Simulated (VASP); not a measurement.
# Li14Ta17O48 (a cell with a defect) in VASP: relaxation of the atoms with PBE

Aim: the relaxation of the atoms of Li14Ta17O48 (a cell with a defect) with PBE.

Everything below comes from runs of VASP 6.6.1. Logs are shortened: lines on timing, memory, paths and dates and some standing lists are left out, and cuts for length are marked.

**1. The cell of the first run**

The cell holds a defect, 79 atoms: a = 10.948 Å, b = 10.948 Å, c = 10.948 Å, α = 56.17°, β = 56.17°, γ = 56.17°.

**2. Relaxation of the atoms, PBE**

File INCAR:

```
SYSTEM = Li14Ta17O48
ALGO = Normal ; EDIFF = 1E-6
EDIFFG = -0.02 ; ENCUT = 520
GGA = PE ; IBRION = 2
ISIF = 2 ; ISMEAR = 0
LASPH = .True. ; LCHARG = .False.
LREAL = Auto ; LUSENCCL = .False.
LWAVE = .False. ; NELECT = 514.0
NELM = 80 ; NSW = 80
PREC = Accurate ; SIGMA = 0.02
```

File KPOINTS:

```
k-points
0
Gamma
  1 1 1
  0 0 0
```

File POSCAR:

```
Li14Ta17O48
1.0
    5.1540000000      2.9756632874      9.1886666666
   -5.1540000000      2.9756632874      9.1886666666
    0.0000000000     -5.9513265748      9.1886666666
Ta Li O
17 14 48
Direct
    0.1404000000      0.1404000000      0.1404000000
    0.0004500000      0.0004500000      0.0004500000
    0.0004500000      0.0004500000      0.5004500000
    0.0004500000      0.5004500000      0.0004500000
    0.0004500000      0.5004500000      0.5004500000
    0.5004500000      0.0004500000      0.0004500000
    0.5004500000      0.0004500000      0.5004500000
    0.5004500000      0.5004500000      0.0004500000
    0.5004500000      0.5004500000      0.5004500000
    0.2504500000      0.2504500000      0.2504500000
    0.2504500000      0.2504500000      0.7504500000
    0.2504500000      0.7504500000      0.2504500000
    0.2504500000      0.7504500000      0.7504500000
    0.7504500000      0.2504500000      0.2504500000
    0.7504500000      0.2504500000      0.7504500000
    0.7504500000      0.7504500000      0.2504500000
    0.7504500000      0.7504500000      0.7504500000
    0.1404000000      0.1404000000      0.6404000000
    0.1404000000      0.6404000000      0.1404000000
    0.1404000000      0.6404000000      0.6404000000
    0.6404000000      0.1404000000      0.1404000000
    0.6404000000      0.1404000000      0.6404000000
    0.6404000000      0.6404000000      0.1404000000
    0.6404000000      0.6404000000      0.6404000000
    0.3904000000      0.3904000000      0.8904000000
    0.3904000000      0.8904000000      0.3904000000
    0.3904000000      0.8904000000      0.8904000000
    0.8904000000      0.3904000000      0.3904000000
    0.8904000000      0.3904000000      0.8904000000
    0.8904000000      0.8904000000      0.3904000000
    0.8904000000      0.8904000000      0.8904000000
    0.0596350000      0.1818500000      0.3632150000
    0.0596350000      0.1818500000      0.8632150000
    0.0596350000      0.6818500000      0.3632150000
    0.0596350000      0.6818500000      0.8632150000
    0.5596350000      0.1818500000      0.3632150000
    0.5596350000      0.1818500000      0.8632150000
    0.5596350000      0.6818500000      0.3632150000
    0.5596350000      0.6818500000      0.8632150000
    0.3632150000      0.0596350000      0.1818500000
    0.3632150000      0.0596350000      0.6818500000
    0.3632150000      0.5596350000      0.1818500000
    0.3632150000      0.5596350000      0.6818500000
    0.8632150000      0.0596350000      0.1818500000
    0.8632150000      0.0596350000      0.6818500000
    0.8632150000      0.5596350000      0.1818500000
    0.8632150000      0.5596350000      0.6818500000
    0.1818500000      0.3632150000      0.0596350000
    0.1818500000      0.3632150000      0.5596350000
    0.1818500000      0.8632150000      0.0596350000
    0.1818500000      0.8632150000      0.5596350000
    0.6818500000      0.3632150000      0.0596350000
    0.6818500000      0.3632150000      0.5596350000
    0.6818500000      0.8632150000      0.0596350000
    0.6818500000      0.8632150000      0.5596350000
    0.1132150000      0.4318500000      0.3096350000
    0.1132150000      0.4318500000      0.8096350000
    0.1132150000      0.9318500000      0.3096350000
    0.1132150000      0.9318500000      0.8096350000
    0.6132150000      0.4318500000      0.3096350000
    0.6132150000      0.4318500000      0.8096350000
    0.6132150000      0.9318500000      0.3096350000
    0.6132150000      0.9318500000      0.8096350000
    0.4318500000      0.3096350000      0.1132150000
    0.4318500000      0.3096350000      0.6132150000
    0.4318500000      0.8096350000      0.1132150000
    0.4318500000      0.8096350000      0.6132150000
    0.9318500000      0.3096350000      0.1132150000
    0.9318500000      0.3096350000      0.6132150000
    0.9318500000      0.8096350000      0.1132150000
    0.9318500000      0.8096350000      0.6132150000
    0.3096350000      0.1132150000      0.4318500000
    0.3096350000      0.1132150000      0.9318500000
    0.3096350000      0.6132150000      0.4318500000
    0.3096350000      0.6132150000      0.9318500000
    0.8096350000      0.1132150000      0.4318500000
    0.8096350000      0.1132150000      0.9318500000
    0.8096350000      0.6132150000      0.4318500000
    0.8096350000      0.6132150000      0.9318500000
```

Potentials or basis: VASP PAW PBE potentials, release 64 (Ta_pv, Li_sv, O).

Launch:

```sh
$ cat potpaw_PBE.64/Ta_pv/POTCAR potpaw_PBE.64/Li_sv/POTCAR potpaw_PBE.64/O/POTCAR > POTCAR
$ mpirun -np 1 vasp_gam > vasp.out
```

OUTCAR:

```text
SYSTEM = Li14Ta17O48
   EDIFF = 1E-6
   EDIFFG = -0.02
   ENCUT = 520
   GGA = PE
   IBRION = 2
   ISIF = 2
   ISMEAR = 0
   LASPH = .True.
   LREAL = Auto
   NELECT = 514.0
   NELM = 80
   NSW = 80
   PREC = Accurate

 ion  position               nearest neighbor table
   1  0.140  0.140  0.140-  58 2.04  73 2.04  68 2.04  32 2.31  48 2.31  40 2.31  10 3.03   3 3.07
                             6 3.07   4 3.07  11 3.36  12 3.36  14 3.36
   2  0.000  0.000  0.000-  33 1.91  44 1.91  50 1.91  70 2.07  59 2.07  77 2.07  31 3.03  18 3.07
                            21 3.07  19 3.07
   3  0.000  0.000  0.500-  32 1.91  45 1.91  51 1.91  71 2.07  58 2.07  76 2.07  30 3.03   1 3.07
                            22 3.07  20 3.07
   4  0.000  0.500  0.000-  35 1.91  46 1.91  48 1.91  68 2.07  57 2.07  79 2.07  29 3.03  20 3.07
                            23 3.07   1 3.07
   5  0.000  0.500  0.500-  34 1.91  47 1.91  49 1.91  69 2.07  56 2.07  78 2.07  28 3.03  19 3.07
                            24 3.07  18 3.07
   6  0.500  0.000  0.000-  37 1.91  40 1.91  54 1.91  66 2.07  63 2.07  73 2.07  27 3.03  22 3.07
                            23 3.07   1 3.07
   7  0.500  0.000  0.500-  36 1.91  41 1.91  55 1.91  67 2.07  62 2.07  72 2.07  26 3.03  21 3.07
                            24 3.07  18 3.07
   8  0.500  0.500  0.000-  39 1.91  42 1.91  52 1.91  64 2.07  61 2.07  75 2.07  25 3.03  24 3.07
                            19 3.07  21 3.07
   9  0.500  0.500  0.500-  38 1.91  43 1.91  53 1.91  65 2.07  60 2.07  74 2.07  23 3.07  22 3.07
                            20 3.07
  10  0.250  0.250  0.250-  64 1.91  72 1.91  56 1.91  32 2.07  48 2.07  40 2.07   1 3.03  25 3.07
[... 75 lines left out ...]
  78  0.810  0.613  0.432-  16 1.91  24 2.04   5 2.07
  79  0.810  0.613  0.932-  17 1.91  23 2.04   4 2.07

  LATTYP: Found a trigonal (rhomboedric) cell.
 ALAT       =    10.9475971386
 COS(alpha) =     0.5567168643

  Lattice vectors:

 A1 = (   5.1540000000,   2.9756632874,   9.1886666666)
 A2 = (  -5.1540000000,   2.9756632874,   9.1886666666)
 A3 = (   0.0000000000,  -5.9513265748,   9.1886666666)

Analysis of symmetry for initial positions (statically):
=====================================================================
 Subroutine PRICEL returns:
 Original cell was already a primitive cell.

 Routine SETGRP: Setting up the symmetry group for a
 trigonal (rhombohedral) supercell.

 Subroutine GETGRP returns: Found  3 space group operations
 (whereof  3 operations were pure point group operations)
 out of a pool of 12 trial point group operations.

The static configuration has the point symmetry C_3 .

Analysis of symmetry for dynamics (positions and initial velocities):
=====================================================================
 Subroutine PRICEL returns:
 Original cell was already a primitive cell.

 Routine SETGRP: Setting up the symmetry group for a
 trigonal (rhombohedral) supercell.

 Subroutine GETGRP returns: Found  3 space group operations
 (whereof  3 operations were pure point group operations)
 out of a pool of 12 trial point group operations.

The dynamic configuration has the point symmetry C_3 .

 Subroutine INISYM returns: Found  3 space group operations
 (whereof  3 operations are pure point group operations),
 and found     1 'primitive' translations

----------------------------------------------------------------------------------------

                                     Primitive cell

  volume of cell :     845.5357

  direct lattice vectors                    reciprocal lattice vectors
     5.154000000  2.975663287  9.188666667     0.097012029  0.056009921  0.036276573
    -5.154000000  2.975663287  9.188666667    -0.097012029  0.056009921  0.036276573
     0.000000000 -5.951326575  9.188666667     0.000000000 -0.112019843  0.036276573
[... 206 lines left out ...]
   ISTART =      0    job   : 0-new  1-cont  2-samecut
   ICHARG =      2    charge: 1-file 2-atom 10-const
   ISPIN  =      1    spin polarized calculation?
   LNONCOLLINEAR =      F non collinear calculations
   LSORBIT =      F    spin-orbit coupling
   LASPH  =      T    aspherical Exc in radial PAW
   ENCUT  =  520.0 eV  38.22 Ry    6.18 a.u.  20.36 20.36 20.36*2*pi/ulx,y,z
   NELM   =     80;   NELMIN=  2; NELMDL= -5     # of ELM steps
   EDIFF  = 0.1E-05   stopping-criterion for ELM
   LREAL  =      T    real-space projection
   EDIFFG = -.2E-01   stopping-criterion for IOM
   NSW    =     80    number of steps for IOM
   IBRION =      2    ionic relax: 0-MD 1-quasi-New 2-CG
   NFREE  =      1    steps in history (QN), initial steepest desc. (CG)
   ISIF   =      2    stress and relaxation
   ISYM   =      2    0-nonsym 1-usesym 2-fastsym
   POTIM  = 0.5000    time-step for ionic-motion
   TEBEG  =    0.0;   TEEND  =   0.0 temperature during run
   PSTRESS=    0.0 pullay stress
   NELECT =     514.0000    total number of electrons
   NUPDOWN=      -1.0000    fix difference up-down
   EMIN   =  10.00;   EMAX   =-10.00  energy-range for DOS
   EFERMI =   0.00;   METHOD = LEGACY
   ISMEAR =     0;   SIGMA  =   0.02  broadening in eV -4-tet -1-fermi 0-gaus
   EFERMI_NEDOS =   21; number of points for ismear=-14 and -15
   IALGO  =     38    algorithm
   IMIX   =      4    mixing-type and parameters
     AMIX     =   0.40;   BMIX     =  1.00
     AMIX_MAG =   1.60;   BMIX_MAG =  1.00
  volume/ion in A,a.u.               =      10.70        72.23
  Fermi-wavevector in a.u.,A,eV,Ry     =   1.386815  2.620700 26.167487  1.923256
  Thomas-Fermi vector in A             =   2.511095
   LORBIT       =      0    0 simple, 1 ext, 2 COOP (PROOUT), +10 PAW based schemes
   GGA     = PE    functional components
   LHFCALC =     F    Hartree Fock is set to
   AEXX    =    0.0000 exact exchange contribution
   IVDW    =     0    specifies the selected vdW correction
   LEPSILON=     F    determine dielectric tensor
   LRPA    =     F    only Hartree local field effects (RPA)
 conjugate gradient relaxation of ions
 non-spin polarized calculation
 Gauss-broadening in eV      SIGMA  =   0.02
  energy-cutoff  :      520.00
  volume of cell :      845.54
 maximum number of plane-waves:     11349
 NGX is ok and might be reduce to    84

--------------------------------------- Ionic step        1  -------------------------------------------

 number of electron     513.9999999 magnetization

 Free energy of the ion-electron system (eV)
  ---------------------------------------------------
  ext. energy  EPLUGINS =         0.00000000
  ---------------------------------------------------
  free energy    TOTEN  =      -686.39712437 eV

  energy without entropy =     -686.39712437  energy(sigma->0) =     -686.39712437

------------------------ aborting loop because EDIFF is reached ----------------------------------------

  FORCE on cell =-STRESS in cart. coord.  units (eV):
  Direction    XX          YY          ZZ          XY          YZ          ZX
  --------------------------------------------------------------------------------------
  -------------------------------------------------------------------------------------
  Total       11.3731649     11.3731649      7.7698372      0.0000002      0.0000000      0.0000000
  in kB       21.5506299     21.5506299     14.7228048      0.0000004      0.0000000      0.0000000
  external PRESSURE =      19.2746882 kB  Pullay stress =       0.0000000 kB
[... 320 lines left out ...]
  FREE ENERGIE OF THE ION-ELECTRON SYSTEM (eV)
  ---------------------------------------------------
  free  energy   TOTEN  =      -691.2670781393 eV

  energy  without entropy=     -691.2670781393  energy(sigma->0) =     -691.26707814

[... ionic steps 4 to 29 ...]

--------------------------------------- Ionic step       30  -------------------------------------------

 number of electron     513.9999995 magnetization

------------------------ aborting loop because EDIFF is reached ----------------------------------------
[... 221 lines left out ...]
--------------------------------------- Ionic step       32  -------------------------------------------

 number of electron     513.9999996 magnetization

 Free energy of the ion-electron system (eV)
  ---------------------------------------------------
  ext. energy  EPLUGINS =         0.00000000
  ---------------------------------------------------
  free energy    TOTEN  =      -692.93732070 eV

  energy without entropy =     -692.93732070  energy(sigma->0) =     -692.93732070

 E-fermi :   2.0031     XC(G=0): -10.8794

 val. band max:        1.7851246951   @ k =   0.0000   0.0000   0.0000
 cond. band min:       5.5401175575   @ k =   0.0000   0.0000   0.0000
 fundamental gap:      3.7549928625
 Fermi energy:         2.0030677021

 k-point     1 :       0.0000    0.0000    0.0000
  band No.  band energies     occupation
      1     -40.6576      2.00000
      2     -40.6576      2.00000
      3     -40.6576      2.00000
      4     -40.6170      2.00000
      5     -40.5648      2.00000
      6     -40.5648      2.00000
[... 261 lines left out ...]
    268       6.2196      0.00000
    269       6.2196      0.00000
 [bands above 269 left out]

------------------------ aborting loop because EDIFF is reached ----------------------------------------

  FORCE on cell =-STRESS in cart. coord.  units (eV):
  Direction    XX          YY          ZZ          XY          YZ          ZX
  --------------------------------------------------------------------------------------
  -------------------------------------------------------------------------------------
  Total       -2.2899962     -2.2899962      5.2523983      0.0000011     -0.0000000      0.0000000
  in kB       -4.3392372     -4.3392372      9.9525940      0.0000020     -0.0000000      0.0000000
  external PRESSURE =       0.4247065 kB  Pullay stress =       0.0000000 kB
[... 94 lines left out ...]
  FREE ENERGIE OF THE ION-ELECTRON SYSTEM (eV)
  ---------------------------------------------------
  free  energy   TOTEN  =      -692.9373207031 eV

  energy  without entropy=     -692.9373207031  energy(sigma->0) =     -692.93732070

 reached required accuracy - stopping structural energy minimisation
```

Wall time 35 min (1 × NVIDIA H100 80GB with 1 thread of Intel Xeon Platinum 8481C at 2.70GHz (Sapphire Rapids), shared host); peak memory 1.8 GiB.

Results:

* Free energy: -692.9373 eV
* Energy gained by relaxing: 82.8 meV/atom
* Ionic steps: 32
* Largest force after relaxing: 0.019 eV/Å

Forces on the atoms (eV/Å):
```
Ta   0.000  0.000  0.019
Ta   0.000  0.000 -0.009
Ta  -0.004  0.001  0.002
Ta   0.003  0.003  0.002
Ta  -0.011  0.004 -0.001
Ta   0.001 -0.004  0.002
Ta   0.002 -0.011 -0.001
Ta   0.009  0.007 -0.001
Ta   0.000  0.000 -0.003
Ta   0.000  0.000 -0.005
Ta   0.000 -0.001  0.000
Ta  -0.001  0.000  0.000
Ta  -0.003 -0.003  0.001
Ta   0.001  0.001  0.000
Ta   0.005 -0.001  0.001
Ta  -0.001  0.005  0.001
Ta   0.000  0.000  0.010
Li   0.003 -0.003 -0.002
Li  -0.004 -0.001 -0.002
Li   0.000 -0.002  0.003
Li   0.001  0.004 -0.002
Li   0.002  0.001  0.003
Li  -0.002  0.001  0.003
Li   0.000  0.000 -0.002
Li  -0.001 -0.004 -0.008
Li  -0.003  0.003 -0.008
Li   0.006  0.000  0.000
Li   0.004  0.001 -0.008
Li  -0.003  0.005  0.000
Li  -0.003 -0.005  0.000
Li   0.000  0.000 -0.009
O    0.008 -0.005 -0.005
O    0.001 -0.001  0.002
O    0.005 -0.001 -0.002
O    0.001 -0.001  0.000
O   -0.001 -0.006 -0.007
O    0.000  0.001  0.002
O   -0.003  0.002  0.004
O    0.004 -0.009 -0.003
O    0.001  0.009 -0.005
O   -0.001  0.005 -0.002
O    0.006  0.002 -0.007
O    0.000 -0.003  0.004
O    0.001  0.002  0.002
O    0.001  0.001  0.000
O   -0.001 -0.001  0.002
O    0.006  0.008 -0.003
O   -0.008 -0.004 -0.005
O   -0.005  0.004 -0.007
O   -0.002  0.000  0.002
O    0.001 -0.001  0.002
O   -0.004 -0.004 -0.002
O    0.003  0.001  0.004
O   -0.002  0.000  0.000
O   -0.010  0.001 -0.003
O   -0.012 -0.004  0.009
O    0.001  0.003  0.007
O    0.003 -0.003 -0.001
O    0.005  0.000 -0.002
O    0.001 -0.004 -0.001
O   -0.004  0.002  0.003
O   -0.002  0.001  0.001
O    0.001  0.000 -0.003
O    0.003  0.012  0.009
O   -0.004  0.001 -0.001
O    0.002 -0.002  0.007
O    0.004  0.003  0.003
O   -0.004 -0.001 -0.001
O    0.002  0.002  0.001
O   -0.002 -0.004 -0.002
O   -0.001 -0.001 -0.003
O    0.009 -0.008  0.009
O    0.001  0.004 -0.001
O    0.003  0.003 -0.001
O    0.000 -0.003  0.001
O   -0.003 -0.001  0.007
O   -0.003  0.004 -0.002
O    0.000 -0.005  0.003
O    0.000  0.001 -0.003
```

Step by step:
| step | energy change (eV) | largest force (eV/Å) | pressure (GPa) |
| --- | --- | --- | --- |
| 1 | 0.0000 | 7.8682 | 1.93 |
| 2 | 11.4898 | 17.7424 | 12.36 |
| 3 | -4.8700 | 2.3996 | 2.42 |
| 4 | -5.8042 | 1.6537 | 1.43 |
| 5 | -6.0359 | 1.1524 | 1.48 |
| 6 | -6.2541 | 0.8346 | 0.86 |
| 7 | -6.2782 | 0.6540 | 0.97 |
| 8 | -6.3780 | 0.7295 | 0.63 |
| 9 | -6.3818 | 0.4981 | 0.68 |
| 10 | -6.4561 | 0.3601 | 0.21 |
| 11 | -6.4612 | 0.4318 | 0.06 |
| 12 | -6.4907 | 0.2580 | -0.08 |
| 13 | -6.4908 | 0.2489 | -0.07 |
| 14 | -6.5072 | 0.2826 | -0.11 |
| 15 | -6.5072 | 0.2704 | -0.11 |
| 16 | -6.5224 | 0.1403 | -0.07 |
| 17 | -6.5244 | 0.2124 | -0.05 |
| 18 | -6.5303 | 0.1735 | -0.01 |
| 19 | -6.5312 | 0.0996 | -0.02 |
| 20 | -6.5357 | 0.0972 | 0.04 |
| 21 | -6.5357 | 0.0981 | 0.04 |
| 22 | -6.5373 | 0.0556 | 0.08 |
| 23 | -6.5373 | 0.0742 | 0.08 |
| 24 | -6.5387 | 0.0373 | 0.09 |
| 25 | -6.5387 | 0.0443 | 0.09 |
| 26 | -6.5393 | 0.0653 | 0.08 |
| 27 | -6.5394 | 0.0516 | 0.09 |
| 28 | -6.5397 | 0.0265 | 0.06 |
| 29 | -6.5397 | 0.0290 | 0.06 |
| 30 | -6.5400 | 0.0339 | 0.04 |
| 31 | -6.5400 | 0.0368 | 0.04 |
| 32 | -6.5402 | 0.0194 | 0.04 |

Final structure:
```
Ta Li O
1.0
     5.15400    2.97566    9.18867
    -5.15400    2.97566    9.18867
     0.00000   -5.95133    9.18867
Ta Li O
17 14 48
Direct
  0.14395 0.14395 0.14395
  0.00166 0.00166 0.00166
  0.99335 0.98914 0.51819
  0.98914 0.51819 0.99335
  0.99658 0.50668 0.49770
  0.51819 0.99335 0.98914
  0.49770 0.99658 0.50668
  0.50668 0.49770 0.99658
  0.50058 0.50058 0.50058
  0.25560 0.25560 0.25560
  0.25016 0.26480 0.72748
  0.26480 0.72748 0.25016
  0.25412 0.74998 0.75136
  0.72748 0.25016 0.26480
  0.75136 0.25412 0.74998
  0.74998 0.75136 0.25412
  0.74781 0.74781 0.74781
  0.13301 0.14024 0.64761
  0.14024 0.64761 0.13301
  0.14892 0.63831 0.64139
  0.64761 0.13301 0.14024
  0.64139 0.14892 0.63831
  0.63831 0.64139 0.14892
  0.63897 0.63897 0.63897
  0.38908 0.39204 0.88666
  0.39204 0.88666 0.38908
  0.38376 0.89033 0.89482
  0.88666 0.38908 0.39204
  0.89482 0.38376 0.89033
  0.89033 0.89482 0.38376
  0.89754 0.89754 0.89754
  0.06279 0.17813 0.35108
  0.06084 0.18260 0.86122
  0.05622 0.68765 0.36505
  0.05593 0.68891 0.86148
  0.55796 0.17972 0.36272
  0.55572 0.18514 0.86448
  0.56012 0.68384 0.36030
  0.55666 0.68653 0.86219
  0.35108 0.06279 0.17813
  0.36505 0.05622 0.68765
  0.36272 0.55796 0.17972
  0.36030 0.56012 0.68384
  0.86122 0.06084 0.18260
  0.86148 0.05593 0.68891
  0.86448 0.55572 0.18514
  0.86219 0.55666 0.68653
  0.17813 0.35108 0.06279
  0.17972 0.36272 0.55796
  0.18261 0.86122 0.06084
  0.18514 0.86448 0.55572
  0.68765 0.36505 0.05622
  0.68384 0.36030 0.56012
  0.68891 0.86148 0.05593
  0.68653 0.86219 0.55666
  0.11211 0.43898 0.30365
  0.11288 0.43206 0.81024
  0.11441 0.94566 0.29298
  0.11263 0.93288 0.80783
  0.61867 0.43834 0.30464
  0.61233 0.43777 0.80609
  0.60822 0.93522 0.30851
  0.61174 0.93621 0.80528
  0.43898 0.30365 0.11211
  0.43834 0.30464 0.61867
  0.43206 0.81024 0.11288
  0.43777 0.80609 0.61233
  0.94566 0.29298 0.11441
  0.93522 0.30851 0.60822
  0.93288 0.80783 0.11263
  0.93621 0.80528 0.61174
  0.30365 0.11211 0.43898
  0.29298 0.11441 0.94566
  0.30464 0.61867 0.43834
  0.30851 0.60822 0.93522
  0.81024 0.11288 0.43206
  0.80783 0.11263 0.93288
  0.80609 0.61233 0.43777
  0.80528 0.61174 0.93621
```

Caveat: the k points lie up to 0.74 Å⁻¹ apart; the cell carries a net charge on a neutralising background, which shifts energy and pressure; the cell is charged against a uniform background, so pressure and absolute levels hang on convention; the cutoff is under 1.25 times the usual one of these potentials, so pressure, stress and relaxed cells hold a basis-set (Pulay) error; spin-orbit coupling is left out, which moves the levels of the heavy elements.
